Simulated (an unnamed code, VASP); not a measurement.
**Si in VASP and in the unnamed code**

```xyz
24
Lattice="7.6666 0.0000 0.0000 0.0000 7.6666 0.0000 0.0000 0.0000 21.3764" Properties=species:S:1:pos:R:3 pbc="T T T"
Si   -0.6038   -0.0038    7.1933
Si    8.6547    3.8214    7.8697
Si    4.7737    7.6729    7.9521
Si    3.1999    3.8316    7.1612
Si    3.7874    2.0570    8.6372
Si    3.7199    5.6469    8.6046
Si    0.0567    1.7987    8.6334
Si   -0.0045    5.8291    8.6037
Si    1.8710    5.8491   10.0985
Si    1.9505    1.8067   10.1166
Si    5.7010    5.6180    9.8798
Si    5.7806    2.0887    9.9016
Si    5.6846    7.6780   11.0482
Si    5.6947    3.8626   11.3973
Si    1.8910   -0.0099   11.5924
Si    1.8816    3.8349   11.4136
Si    3.7992    4.0139   12.8386
Si    3.9627    7.5778   12.6937
Si   -0.0513    3.6678   12.8174
Si   -0.2060    7.7213   12.6481
Si   -1.0315    5.6740   13.4698
Si   -0.6592    1.8213   14.1901
Si    4.3958    5.8247   14.2829
Si    4.7505    1.9831   13.4726
```

Alike in both runs: functional PBE; dispersion D3(BJ); k mesh 3 × 3 × 1; occupations gaussian, width 0.03 eV; no spin polarisation.

The unnamed code relaxed the structure, and its values are those at the end. VASP's run is a single point on that final structure, the one shown.

```csv
,VASP,unnamed code
version,VASP 6.6.1,unnamed code
potentials or method,"VASP PAW PBE potentials, release 64 (Si)","scalar-relativistic, plane waves, PAW"
plane-wave cutoff (eV),400,420
valence electrons in the cell,96,96
```

The unnamed code gave:

| Property | Result |
| --- | --- |
| gap on the k mesh at the Fermi level (eV) | 0.05 |
| least direct gap on the mesh (eV) | 0.19 |
| rms of the force components (eV/Å) | 0.023 |

Which values does VASP return?

gap on the k mesh at the Fermi level (eV): 0.05; least direct gap on the mesh (eV): 0.19; rms of the force components (eV/Å): 0.022.

The unnamed code's warnings: dispersion switch in reach.

Cost of the runs:

- unnamed code: 215 s of wall time on 4 threads of an Arm Neoverse V2, started by `dft run input.yaml --threads 4 --pin off --max-ram 12288MiB --backend cpu --events-out ev --progress --plain --runs-dir out`.

Each run was timed once on a shared host, so it is rough. The unnamed code's time covers its whole relaxation, of 13 steps. The unnamed code was a development build. These times show the scale of the cost.
